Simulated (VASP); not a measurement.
Crystal: Si6Sn.

```
Si Sn
1.0
     0.00000    4.00011    4.00011
     4.00011    0.00000    4.00011
     4.00011    4.00011    0.00000
Si Sn
6 1
Cartesian
  0.7136 0.7136 0.7136
  3.2865 3.2865 0.7136
  3.2865 0.7136 3.2865
  0.7136 3.2865 3.2865
  6.0002 6.0002 6.0002
  2.0001 2.0001 2.0001
  4.0001 4.0001 4.0001
```

The cell was generated, and may not be a known phase.

```yaml
Program: VASP 6.6.1
Task: relaxation of cell and atoms
Functional: PBE
Potentials_or_basis: VASP PAW PBE potentials, release 64 (Si, Sn_d)
Cutoff: 500 eV
k_mesh: 4 × 4 × 4
Occupations: gaussian, width 0.2 eV
Spin: no spin polarisation
```

At the start: pressure 27.4 GPa; volume 18.29 Å³/atom.

Where does the relaxation end?

Over 11 steps the energy falls by 554.7 meV/atom and the volume is 22.22 Å³/atom (+21.5 %); space group F-43m (No. 216, to 0.1 Å) before and after.

The path:
| step | energy change (eV) | largest force (eV/Å) | pressure (GPa) | volume (Å³) |
| --- | --- | --- | --- | --- |
| 1 | 0.0000 | 10.5272 | 27.38 | 128.01 |
| 2 | 3.3250 | 7.0856 | 5.31 | 195.08 |
| 3 | 0.3355 | 5.9180 | 2.51 | 175.22 |
| 4 | -1.5931 | 5.1238 | 1.60 | 162.17 |
| 5 | -3.4471 | 2.2664 | 5.36 | 144.42 |
| 6 | -3.4823 | 0.7066 | 8.28 | 139.84 |
| 7 | -3.5048 | 1.4424 | 6.89 | 141.80 |
| 8 | -3.8608 | 0.0537 | -1.62 | 159.98 |
| 9 | -3.8788 | 0.2575 | -0.35 | 156.33 |
| 10 | -3.8822 | 0.1103 | 0.22 | 155.22 |
| 11 | -3.8831 | 0.0067 | 0.04 | 155.56 |

Final structure:
```xyz
7
Lattice="0.0000 4.2687 4.2687 4.2687 0.0000 4.2687 4.2687 4.2687 0.0000" Properties=species:S:1:pos:R:3 pbc="T T T"
Si    0.8340    0.8340    0.8340
Si    3.4347    3.4347    0.8340
Si    3.4347    0.8340    3.4347
Si    0.8340    3.4347    3.4347
Si    6.4030    6.4030    6.4030
Si    2.1343    2.1343    2.1343
Sn    4.2687    4.2687    4.2687
```

Caveat: the volume moved by over 15 % at a fixed basis, so the end points are rough.

Time and hardware: the PBE cell relaxation behind this (7 atoms in its input) needed 3.3 min of wall time on one MPI rank of Intel Xeon 8481C. Command: `mpirun -np 1 vasp_std > vasp.out`. The host was shared with other jobs, which can slow a run.
